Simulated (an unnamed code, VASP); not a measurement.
## One calculation of C, two programs

File INCAR:

```
SYSTEM = C
ALGO = Normal
EDIFF = 1E-6
ENCUT = 520
GGA = CA
ISIF = 2
ISMEAR = 0
LASPH = .TRUE.
LCHARG = .TRUE.
LELF = .TRUE.
LREAL = .FALSE.
LVHAR = .TRUE.
LWAVE = .FALSE.
NBANDS = 26
NELM = 60
PREC = Accurate
SIGMA = 0.05
```

KPOINTS

```
k-points
0
G
  12 12 4
  0 0 0
```

File POSCAR:

```
C
1.0
    2.5477576841      0.0000000000      0.0000000000
   -1.2738788420      2.2064228771      0.0000000000
    0.0000000000      0.0000000000      7.8306598603
C
8
Direct
    0.0000000000      0.0000000000      0.0973191510
    0.0000000000      0.0000000000      0.5973191510
    0.0000000000      0.0000000000      0.4026808490
    0.0000000000      0.0000000000      0.9026808490
    0.3333333333      0.6666666667      0.1521368824
    0.6666666667      0.3333333333      0.6521368824
    0.3333333333      0.6666666667      0.3478631176
    0.6666666667      0.3333333333      0.8478631176
```

Input for the unnamed code:

```yaml
crystal:
  lattice:
    - [2.5477576841, 0.0, 0.0]
    - [-1.273878842, 2.2064228771, 0.0]
    - [0.0, 0.0, 7.8306598603]
  atoms:
    - { symbol: C, position: [0.0, 0.0, 0.097319151] }
    - { symbol: C, position: [0.0, 0.0, 0.597319151] }
    - { symbol: C, position: [0.0, 0.0, 0.402680849] }
    - { symbol: C, position: [0.0, 0.0, 0.902680849] }
    - { symbol: C, position: [0.3333333333, 0.6666666667, 0.1521368824] }
    - { symbol: C, position: [0.6666666667, 0.3333333333, 0.6521368824] }
    - { symbol: C, position: [0.3333333333, 0.6666666667, 0.3478631176] }
    - { symbol: C, position: [0.6666666667, 0.3333333333, 0.8478631176] }
basis:
  ecutwfc: 520.0
kpoints:
  mp_grid: { grid: [12, 12, 4] }
hamiltonian:
  xc: lda
  pseudopotentials: { kind: paw, paw: { folder: soft_1 } }
scf:
  occupations: { method: gaussian, width: 0.05 }
output:
  forces: true
  stress: true
  eigenvalues: true
```

Change from the starting cell: mode 21 frozen in at +0.036 Å, strain +e along z and -e/2 along x and y -0.0467.

Alike in both runs: task single point; functional LDA; k mesh 12 × 12 × 4; occupations gaussian, width 0.05 eV; no spin polarisation.

```csv
,VASP,unnamed code
version,VASP 6.6.1,unnamed code
potentials or method,"VASP PAW LDA potentials, release 64 (C), cutoff 520 eV","scalar-relativistic, plane waves, PAW"
valence electrons in the cell,32,32
```

|  | VASP | unnamed code | unnamed code less VASP |
| --- | --- | --- | --- |
| gap on the k mesh at the Fermi level (eV) | 2.83 | 2.84 | +0.015 |
| least direct gap on the mesh (eV) | 4.27 | 4.28 | +0.007 |
| pressure (GPa) | 3.9 | 2.2 | -1.71 |
| traceless stress, the component that is largest in VASP (GPa) | 56.18 | 56.17 | -0.008 |
| rms of the force components (eV/Å) | 1.185 | 1.191 | +0.0059 |

LDA's correlation is that of Perdew and Zunger in VASP and of Perdew and Wang (1992) in the unnamed code. Atom by atom the forces differ by 0.006 eV/Å (rms over components).

Time and hardware:

- unnamed code: 4.3 s of wall time on 2 threads of an Arm Neoverse N1, started by `dft run input.yaml --threads 2 --pin off --max-ram 4096MiB --backend cpu --events-out ev --progress --plain --runs-dir out`.

Each run was timed once on a shared host, so it is rough. A run may also have computed things that aren't shown. The unnamed code was a development build.
